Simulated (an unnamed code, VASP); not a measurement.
Two plane-wave programs on CeO2

```
Ce O
1.0
     0.00000    2.75446    2.75446
     2.75446    0.00000    2.75446
     2.75446    2.75446    0.00000
Ce O
1 2
Direct
  0.00000 0.00000 0.00000
  0.25000 0.25000 0.25000
  0.75000 0.75000 0.75000
```

Alike in both runs: task single point; functional r2SCAN; k mesh 8 × 8 × 8; occupations gaussian, width 0.05 eV; no spin polarisation.

```csv
,VASP,unnamed code
version,VASP 6.6.1,unnamed code
potentials or method,"VASP PAW PBE potentials, release 64 (Ce, O)","scalar-relativistic, plane waves, PAW"
plane-wave cutoff (eV),520,500
valence electrons in the cell,24,24
```

VASP gave:

- gap on the k mesh at the Fermi level (eV): 2.03
- least direct gap on the mesh (eV): 2.15
- pressure (GPa): -7.1

What did the unnamed code give for the same quantities?

gap on the k mesh at the Fermi level (eV): 2.07; least direct gap on the mesh (eV): 2.19; pressure (GPa): -6.9.

VASP's potentials were made for PBE, not for r2SCAN.

Neither program's run includes spin-orbit coupling.

How long it took:

- unnamed code: 3.4 s of wall time on 4 threads of an Arm Neoverse V2, started by `dft run input.yaml --threads 4 --pin off --max-ram 7168MiB --backend cpu --events-out ev --progress --plain --runs-dir out`.

Each run was timed once on a shared host, so it is rough. A run may also have computed things that aren't shown. The unnamed code was a development build.
